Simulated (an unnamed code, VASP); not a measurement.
Al3GaN4: VASP beside the unnamed code

```
Al Ga N
1.0
     2.91428    0.00000    0.00000
     0.00000    2.91428    0.00000
     0.00000    0.00000    8.26076
Al Ga N
3 1 4
Direct
  0.00000 0.00000 0.00000
  0.50000 0.50000 0.24584
  0.50000 0.50000 0.75416
  0.00000 0.00000 0.50000
  0.00000 0.00000 0.75610
  0.50000 0.50000 0.00000
  0.00000 0.00000 0.24390
  0.50000 0.50000 0.50000
```

Alike in both runs: functional PBE; k mesh 10 × 10 × 4; occupations gaussian, width 0.02 eV; no spin polarisation.

The unnamed code relaxed the structure, and its values are those at the end. VASP's run is a single point on that final structure, the one shown.

```csv
,VASP,unnamed code
version,VASP 6.6.1,unnamed code
potentials or method,"VASP PAW PBE potentials, release 64 (Al, Ga_d, N), cutoff 520 eV","scalar-relativistic, plane waves, PAW"
valence electrons in the cell,42,42
```

```csv
,VASP,unnamed code,unnamed code less VASP
gap on the k mesh at the Fermi level (eV),2.32,2.33,+0.014
least direct gap on the mesh (eV),2.88,2.89,+0.010
pressure (GPa),0.1,0.0,-0.06
rms of the force components (eV/Å),0.008,0.001,-0.0073
```

Run times:

|  | VASP | unnamed code |
| --- | --- | --- |
| wall time | not given | 62 s |
| run on | 1 core | 1 thread |
| processor | Intel Xeon Platinum 8488C (Sapphire Rapids) | Intel Xeon at 2.5 GHz (Skylake/Cascade Lake) |
| launch command | `mpirun -np 1 vasp_std > vasp.out` | `dft run input.yaml --threads 1 --pin off --max-ram 2560MiB --backend cpu --events-out ev --progress --plain --runs-dir out` |

Each time is that of a single run on a host shared with other jobs, which can slow it. The unnamed code's time covers its whole relaxation, of 4 steps. The unnamed code was a development build.
